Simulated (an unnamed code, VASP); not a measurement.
## Cu: VASP beside the unnamed code

File INCAR:

```
PREC     = Accurate       # precision mode
ENCUT    = 600            # plane-wave cutoff, eV
EDIFF    = 1E-7           # SCF threshold, eV
ISMEAR   = 0              # smearing method
SIGMA    = 0.1            # smearing width, eV
LREAL    = F              # projectors in reciprocal space
LASPH    = T              # aspherical terms in the spheres
NELM     = 120            # most SCF steps
ALGO     = Normal         # electronic algorithm
ISIF     = 3              # what is computed and relaxed
LWAVE    = F              # write WAVECAR
LCHARG   = F              # write CHGCAR
GGA      = PE             # functional
IBRION   = 2              # ionic algorithm
NSW      = 100            # ionic steps
EDIFFG   = -0.002         # ionic threshold
GGA_COMPAT= F            
NELMIN   = 4
```

Contents of KPOINTS:

```
regular mesh
0
Gamma
  20 20 20
```

POSCAR

```
Cu
1.0
    0.0000000000      1.7909550000      1.7909550000
    1.7909550000      0.0000000000      1.7909550000
    1.7909550000      1.7909550000      0.0000000000
Cu
1
Direct
    0.0000000000      0.0000000000      0.0000000000
```

Input for the unnamed code:

```yaml
crystal:
  lattice:
    - [0.0, 1.790955, 1.790955]
    - [1.790955, 0.0, 1.790955]
    - [1.790955, 1.790955, 0.0]
  atoms:
    - { symbol: Cu, position: [0.0, 0.0, 0.0] }
basis:
  ecutwfc: 420
kpoints:
  mp_grid: { grid: [20, 20, 20] }
hamiltonian:
  xc: pbe
  pseudopotentials: { kind: paw }
scf:
  occupations: { method: gaussian, width: 0.1 }
  mixing: { beta: 0.2 }
  n_extra_bands: 16
output:
  forces: true
  stress: true
  eigenvalues: true
  write_density: true
  write_potential: true
  elf: true
  volumetric_format: npy
relax:
  adjacent_minimum: "off"
  f_tol: 0.002
  max_steps: 80
  cell: { stress_tol: 0.02 }
```

Alike in both runs: task relaxation of cell and atoms; functional PBE; k mesh 20 × 20 × 20; occupations gaussian, width 0.1 eV; no spin polarisation.

|  | VASP | unnamed code |
| --- | --- | --- |
| version | VASP 6.6.1 | unnamed code |
| potentials or method | VASP PAW PBE potentials, release 64 (Cu) | scalar-relativistic, plane waves, PAW |
| plane-wave cutoff (eV) | 600 | 420 |
| valence electrons in the cell | 11 | 19 |

|  | VASP | unnamed code | unnamed code less VASP |
| --- | --- | --- | --- |
| gap on the k mesh at the Fermi level, each at its own relaxed structure (eV) | none | none | - |
| relaxed volume (Å³/atom) | 12.01 | 11.96 | -0.051 |
| relaxed length of the cell vector where the two differ most in proportion (Å) | 2.570 | 2.567 | -0.0037 |

A gap of «none» marks a metal or a gap that the smearing closes. VASP's potentials hold 11 valence electrons a cell and the unnamed code's 19, so a difference there can come from the potentials and not from the codes.

How long it took:

|  | VASP | unnamed code |
| --- | --- | --- |
| wall time | not given | 26 s |
| run on | 1 core | 1 thread |
| processor | Intel Xeon 8259CL | Arm Neoverse V2 |
| launch command | `mpirun -np 1 vasp_std > vasp.out` | `dft run input.yaml --threads 1 --pin off --max-ram 3072MiB --backend cpu --events-out ev --progress --plain --runs-dir out` |

Each time is that of a single run on a shared host, so it is rough. The unnamed code's time covers its whole relaxation, of 7 steps. The unnamed code was a development build.
